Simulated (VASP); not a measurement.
Set up this calculation in VASP 6.6.1, as the native input.

* Task: single point
* Functional: BLYP
* Potentials or basis: VASP PAW PBE potentials, release 64 (Mn_pv)
* Cutoff: 520 eV
* k mesh: 16 × 16 × 9
* Occupations: fermi-dirac, width 0.1 eV
* Spin: no spin polarisation
* Dipole correction: no
* Further INCAR settings: ALGO = Normal; EDIFF = 1e-06; NBANDS = 20

The structure of Mn lies in POSCAR:

```
Mn
1.0
    2.5819297595      0.0000000000      0.0000000000
   -1.2909648797      2.2360167625      0.0000000000
    0.0000000000      0.0000000000      4.1579129175
Mn
2
Direct
    0.3333333333      0.6666666667      0.2500000000
    0.6666666667      0.3333333333      0.7500000000
```

This cell differs from its parent crystal: volume scaled by 1.08.

The input as run:

INCAR

```
  AGGAC = 1.0
  AGGAX = 1.0
  ALDAC = 0.0
  ALDAX = 1.0
  ALGO = Normal
  EDIFF = 1E-6
  ENCUT = 520
  GGA = B5
  ISIF = 2
  ISMEAR = -1
  LASPH = True
  LCHARG = False
  LREAL = False
  LWAVE = False
  NBANDS = 20
  NELM = 80
  PREC = Accurate
  SIGMA = 0.1
```

KPOINTS

```
k-points
0
Gamma
  16 16 9
```

Potentials or basis: VASP PAW PBE potentials, release 64 (Mn_pv).

The run is started by

```sh
$ cat potpaw_PBE.64/Mn_pv/POTCAR > POTCAR
$ mpirun -np 1 vasp_std > vasp.out
```

Results of the run:

| Item | Value |
| --- | --- |
| Pressure | -16.2 GPa |
| Band gap on the k mesh | zero (band 13 reaches 10.19 eV, above the bottom of band 14 at 8.52 eV) |

Caveat: the PAW data sets were made with another functional, which shifts forces and pressure a little; the run has no spin polarisation.

It used 63 s of CPU time on 1 thread of AMD EPYC 7R13 Processor (Zen 3), on a shared host.
